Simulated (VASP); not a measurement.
Input of a VASP 6.6.1 run:

Contents of INCAR:

```
PREC     = Accurate       # precision mode
ENCUT    = 600            # plane-wave cutoff, eV
EDIFF    = 1E-6           # SCF threshold, eV
ISMEAR   = -1             # smearing method
SIGMA    = 0.05           # smearing width, eV
LREAL    = False          # projectors in reciprocal space
LASPH    = True           # aspherical terms in the spheres
NELM     = 120            # most SCF steps
ALGO     = Normal         # electronic algorithm
ISIF     = 2              # what is computed and relaxed
LWAVE    = False          # write WAVECAR
LCHARG   = False          # write CHGCAR
GGA      = RP             # functional
IVDW     = 13             # dispersion correction
NBANDS   = 16             # bands
GGA_COMPAT= False
```

KPOINTS

```
regular mesh
0
Gamma
  10 10 10
```

Contents of POSCAR:

```
NbC
1.0
    0.0000000000      2.2247900948      2.2247900948
    2.2247900948      0.0000000000      2.2247900948
    2.2247900948      2.2247900948      0.0000000000
Nb C
1 1
Direct
    0.0000000000      0.0000000000      0.0000000000
    0.5000000000      0.5000000000      0.5000000000
```

Potentials or basis: VASP PAW PBE potentials, release 64 (Nb_sv, C).

Run with:

```sh
$ cat potpaw_PBE.64/Nb_sv/POTCAR potpaw_PBE.64/C/POTCAR > POTCAR
$ mpirun -np 1 vasp_std > vasp.out
```

Question: Estimate the dispersion energy per atom.

Answer: -0.683 eV.

Question: Predict the band gap on the k mesh.

Answer: Zero (an odd number of electrons rules out a gap without spin polarisation).

Question: Predict the pressure.

Answer: -0.8 GPa.

Caveat: the PAW data sets were made with another functional, which shifts forces and pressure a little.

Cost: the RPBE+D4 single point behind this (2 atoms in its input) took 23 s of wall time on one MPI rank of Intel Xeon Platinum 8375C (Ice Lake). The host was shared, so the time is rough.
